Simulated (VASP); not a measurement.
A run of VASP 6.6.1 is set up as follows.

File POSCAR:

```
Al3GaN4
1.0
    4.9121301447      0.0000000000      0.0000579149
    0.0000000000      3.0468251051      0.0000000000
   -0.0032084735      0.0000000000      5.1398733296
Al Ga N
3 1 4
Direct
    0.5002216619      0.5000000000      0.1672550744
    0.0006683707      0.5000000000      0.8349019373
    0.0010043252      0.0000000000      0.3316444639
    0.4994946877      0.0000000000      0.6662044643
    0.1107069788      0.0000000000      0.6663170124
    0.1226755896      0.5000000000      0.1671322917
    0.6254135998      0.5000000000      0.8406810066
    0.6234137862      0.0000000000      0.3258647496
```

File INCAR.step1:

```
SYSTEM = Al3GaN4
  PREC = Accurate
  ENCUT = 520
  ISMEAR = 0
  SIGMA = 0.05
  LREAL = .False.
  LASPH = .True.
  NELM = 100
  NBANDS = 31
  GGA = PE
  ALGO = Normal
  EDIFF = 1E-4
  LWAVE = .True.
  LCHARG = .False.
```

Contents of INCAR.step2:

```
SYSTEM = Al3GaN4
  PREC = Accurate
  ENCUT = 520
  EDIFF = 1E-6
  ISMEAR = 0
  SIGMA = 0.05
  LREAL = .False.
  LASPH = .True.
  NELM = 100
  ALGO = Normal
  ISIF = 2
  LWAVE = .False.
  LCHARG = .False.
  METAGGA = R2SCAN
  LMIXTAU = .True.
  NBANDS = 31
  ISTART = 1
```

The input KPOINTS:

```
Automatic mesh
0
Gamma
  6 8 4
  0 0 0
```

Potentials or basis: VASP PAW PBE potentials, release 64 (Al, Ga_d, N).

The run is started by

```bash
$ cat potpaw_PBE.64/Al/POTCAR potpaw_PBE.64/Ga_d/POTCAR potpaw_PBE.64/N/POTCAR > POTCAR
$ cp INCAR.step1 INCAR
$ mpirun -np 1 vasp_std > vasp.out
$ cp INCAR.step2 INCAR
$ mpirun -np 1 vasp_std > vasp.out
```

(1) Predict the pressure.

(2) Estimate the band gap on the k mesh.

## Answers

(1) 26.4 GPa.

(2) 5.02 eV.

Caveat: the cell differs from its parent crystal (strain -0.025 along x and y, -0.050 along z); the stress differs along the axes, from 21 to 35 GPa; the PAW data sets were made with another functional, which shifts forces and pressure a little.

Cost: the r2SCAN single point behind this (8 atoms in its input) took 3.9 min (wall time) on one MPI rank of Intel Xeon 6975P-C (Granite Rapids). The host was shared, so the time is rough.
